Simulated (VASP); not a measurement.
# Ti2O (P1) in VASP: single point with PBEsol

Aim: the single point of Ti2O with PBEsol.

All numbers are computed with VASP 6.6.1; they aren't measurements. Logs are shortened: lines on timing, memory, paths and dates and some standing lists are left out, and cuts for length are marked.

**1. The cell of the first run**

The typed cell holds 3 atoms: a = 2.953 Å, b = 2.953 Å, c = 4.724 Å, α = 90.00°, β = 90.00°, γ = 120.00°.

**2. Single point, PBEsol (atoms moved at random)**

INCAR

```
SYSTEM = Ti2O
PREC = Accurate
ENCUT = 520
EDIFF = 1E-6
ISMEAR = 0
SIGMA = 0.15
LREAL = .FALSE.
LASPH = .TRUE.
NELM = 80
ALGO = Normal
ISIF = 2
LWAVE = .FALSE.
LCHARG = .FALSE.
GGA = PS
NBANDS = 22
```

KPOINTS

```
Automatic mesh
0
G
  12 12 8
  0 0 0
```

POSCAR

```
Ti2O
1.0
    2.9529519773      0.0000000000      0.0000000000
   -1.4764759887      2.5573314285      0.0000000000
    0.0000000000      0.0000000000      4.7237336589
Ti O
2 1
Direct
    0.7086564886      0.4963636005      0.3097444772
    0.3731504128      0.4797648211      0.7108553661
   -0.0818069014      0.0238715784     -0.0205998434
```

Potentials or basis: VASP PAW PBE potentials, release 64 (Ti_sv, O).

The run is started by

```console
> cat potpaw_PBE.64/Ti_sv/POTCAR potpaw_PBE.64/O/POTCAR > POTCAR
> mpirun -np 1 vasp_std > vasp.out
```

OUTCAR:

```text
SYSTEM = Ti2O
   PREC = Accurate
   ENCUT = 520
   EDIFF = 1E-6
   ISMEAR = 0
   LREAL = .FALSE.
   LASPH = .TRUE.
   NELM = 80
   ISIF = 2
   GGA = PS

 ion  position               nearest neighbor table
   1  0.709  0.496  0.310-   3 2.07   2 2.13   3 2.37   2 2.75
   2  0.373  0.480  0.711-   3 1.85   3 2.05   1 2.13   1 2.75
   3  0.918  0.024  0.979-   2 1.85   2 2.05   1 2.07   1 2.37

  LATTYP: Found a hexagonal cell.
 ALAT       =     2.9529519773
 C/A-ratio  =     1.5996649100

  Lattice vectors:

 A1 = (   2.9529519773,   0.0000000000,   0.0000000000)
 A2 = (  -1.4764759887,   2.5573314285,   0.0000000000)
 A3 = (   0.0000000000,   0.0000000000,   4.7237336589)

Analysis of symmetry for initial positions (statically):
=====================================================================
 Subroutine PRICEL returns:
 Original cell was already a primitive cell.

 Routine SETGRP: Setting up the symmetry group for a
 hexagonal supercell.

 Subroutine GETGRP returns: Found  1 space group operations
 (whereof  1 operations were pure point group operations)
 out of a pool of 24 trial point group operations.

The static configuration has the point symmetry C_1 .

Analysis of symmetry for dynamics (positions and initial velocities):
=====================================================================
 Subroutine PRICEL returns:
 Original cell was already a primitive cell.

 Routine SETGRP: Setting up the symmetry group for a
 hexagonal supercell.

 Subroutine GETGRP returns: Found  1 space group operations
 (whereof  1 operations were pure point group operations)
 out of a pool of 24 trial point group operations.

The dynamic configuration has the point symmetry C_1 .

 Subroutine INISYM returns: Found  1 space group operations
 (whereof  1 operations are pure point group operations),
 and found     1 'primitive' translations

----------------------------------------------------------------------------------------

                                     Primitive cell

  volume of cell :      35.6721

  direct lattice vectors                    reciprocal lattice vectors
     2.952951977  0.000000000  0.000000000     0.338644180  0.195516308  0.000000000
    -1.476475989  2.557331428  0.000000000     0.000000000  0.391032617  0.000000000
     0.000000000  0.000000000  4.723733659     0.000000000  0.000000000  0.211696948

  length of vectors
[... 81 lines left out ...]
   LASPH  =      T    aspherical Exc in radial PAW
   ENCUT  =  520.0 eV  38.22 Ry    6.18 a.u.   5.49  5.49  8.78*2*pi/ulx,y,z
   NELM   =     80;   NELMIN=  2; NELMDL= -5     # of ELM steps
   EDIFF  = 0.1E-05   stopping-criterion for ELM
   LREAL  =      F    real-space projection
   EDIFFG = 0.1E-04   stopping-criterion for IOM
   NSW    =      0    number of steps for IOM
   IBRION =     -1    ionic relax: 0-MD 1-quasi-New 2-CG
   NFREE  =      0    steps in history (QN), initial steepest desc. (CG)
   ISIF   =      2    stress and relaxation
   ISYM   =      2    0-nonsym 1-usesym 2-fastsym
   POTIM  = 0.5000    time-step for ionic-motion
   TEBEG  =    0.0;   TEEND  =   0.0 temperature during run
   PSTRESS=    0.0 pullay stress
   NELECT =      30.0000    total number of electrons
   NUPDOWN=      -1.0000    fix difference up-down
   EMIN   =  10.00;   EMAX   =-10.00  energy-range for DOS
   EFERMI =   0.00;   METHOD = LEGACY
   ISMEAR =     0;   SIGMA  =   0.15  broadening in eV -4-tet -1-fermi 0-gaus
   EFERMI_NEDOS =   21; number of points for ismear=-14 and -15
   IALGO  =     38    algorithm
   IMIX   =      4    mixing-type and parameters
     AMIX     =   0.40;   BMIX     =  1.00
     AMIX_MAG =   1.60;   BMIX_MAG =  1.00
  volume/ion in A,a.u.               =      11.89        80.24
  Fermi-wavevector in a.u.,A,eV,Ry     =   1.545275  2.920145 32.488990  2.387873
  Thomas-Fermi vector in A             =   2.650676
   LORBIT       =      0    0 simple, 1 ext, 2 COOP (PROOUT), +10 PAW based schemes
   GGA     = PS    functional components
   LHFCALC =     F    Hartree Fock is set to
   AEXX    =    0.0000 exact exchange contribution
   IVDW    =     0    specifies the selected vdW correction
   LEPSILON=     F    determine dielectric tensor
   LRPA    =     F    only Hartree local field effects (RPA)
 non-spin polarized calculation
 Gauss-broadening in eV      SIGMA  =   0.15
  energy-cutoff  :      520.00
  volume of cell :       35.67
 maximum number of plane-waves:       990
 NGX is ok and might be reduce to    24

 number of electron      29.9999998 magnetization

 Free energy of the ion-electron system (eV)
  ---------------------------------------------------
  ext. energy  EPLUGINS =         0.00000000
  ---------------------------------------------------
  free energy    TOTEN  =       -25.51833987 eV

  energy without entropy =      -25.48603818  energy(sigma->0) =      -25.50218902

 E-fermi :   9.8498     XC(G=0): -12.4637

 val. band max:        9.8493036711   @ k =  -0.1667   0.0833   0.0000
 cond. band min:       9.8511517094   @ k =   0.1667  -0.1667   0.1250
 fundamental gap:      0.0018480383
 Fermi energy:         9.8498398170

 k-point     1 :       0.0000    0.0000    0.0000
  band No.  band energies     occupation
      1     -46.9864      2.00000
      2     -46.4137      2.00000
      3     -24.3921      2.00000
      4     -22.9871      2.00000
      5     -22.8574      2.00000
      6     -22.8198      2.00000
[... 589 lines left out ...]
     21      12.9337      0.00000
     22      13.8630      0.00000

 [... further k-points ...]

------------------------ aborting loop because EDIFF is reached ----------------------------------------

  FORCE on cell =-STRESS in cart. coord.  units (eV):
  Direction    XX          YY          ZZ          XY          YZ          ZX
  --------------------------------------------------------------------------------------
  -------------------------------------------------------------------------------------
  Total        1.4212142      0.0723302      7.1718254      0.5228550     -1.6411869     -3.0029675
  in kB       63.8324230      3.2486380    322.1153975     23.4835106    -73.7122780   -134.8752977
  external PRESSURE =     129.7321528 kB  Pullay stress =       0.0000000 kB

 VOLUME and BASIS-vectors are now :
 -----------------------------------------------------------------------------
  energy-cutoff  :      520.00
  volume of cell :       35.67
      direct lattice vectors                 reciprocal lattice vectors
     2.952951977  0.000000000  0.000000000     0.338644180  0.195516308  0.000000000
    -1.476475989  2.557331428  0.000000000     0.000000000  0.391032617  0.000000000
     0.000000000  0.000000000  4.723733659     0.000000000  0.000000000  0.211696948

 POSITION                                       TOTAL-FORCE (eV/Angst)
 -----------------------------------------------------------------------------------
      1.35976      1.26937      1.46315         1.354702     -0.670804     -3.633621
      0.39353      1.22692      3.35789        -1.075933      1.091767      1.279549
      2.67613      0.06105      4.62643        -0.278769     -0.420963      2.354071
 -----------------------------------------------------------------------------------
    total drift:                                0.000202     -0.000196     -0.000187

  FREE ENERGIE OF THE ION-ELECTRON SYSTEM (eV)
  ---------------------------------------------------
  free  energy   TOTEN  =       -25.5183398687 eV

  energy  without entropy=      -25.4860381760  energy(sigma->0) =      -25.50218902
```

stdout:

```text
POSCAR found type information on POSCAR TiO
 POSCAR found :  2 types and       3 ions
 scaLAPACK will be used
 -----------------------------------------------------------------------------
|                                                                             |
|                                                                             |
|     You enforced a specific xc type in the INCAR file but a different       |
|     I HOPE YOU KNOW WHAT YOU ARE DOING!                                     |
|                                                                             |
 -----------------------------------------------------------------------------

 LDA part: xc-table for (Slater+PW92), standard interpolation
 POSCAR, INCAR and KPOINTS ok, starting setup
 FFT: planning ... GRIDC
 FFT: planning ... GRID_SOFT
 FFT: planning ... GRID
 WAVECAR not read
 entering main loop
```

It took 2.5 min on 1 thread of Intel Xeon 6975P-C (Granite Rapids), shared host; peak memory 0.47 GiB.

What came out:

* Free energy: -25.5183 eV
* Pressure: 13.0 GPa
* Largest force: 3.936 eV/Å
* Band gap on the k mesh: zero (bands 15 and 16 overlap by 0.37 eV)

Forces in eV/Å, atoms in the order of the input:
```
Ti   1.355 -0.671 -3.634
Ti  -1.076  1.092  1.280
O   -0.279 -0.421  2.354
```

Caveat: the cell differs from its parent crystal (atoms moved at random); the stress differs along the axes, from 0 to 32 GPa; the PAW data sets were made with another functional, which shifts forces and pressure a little.
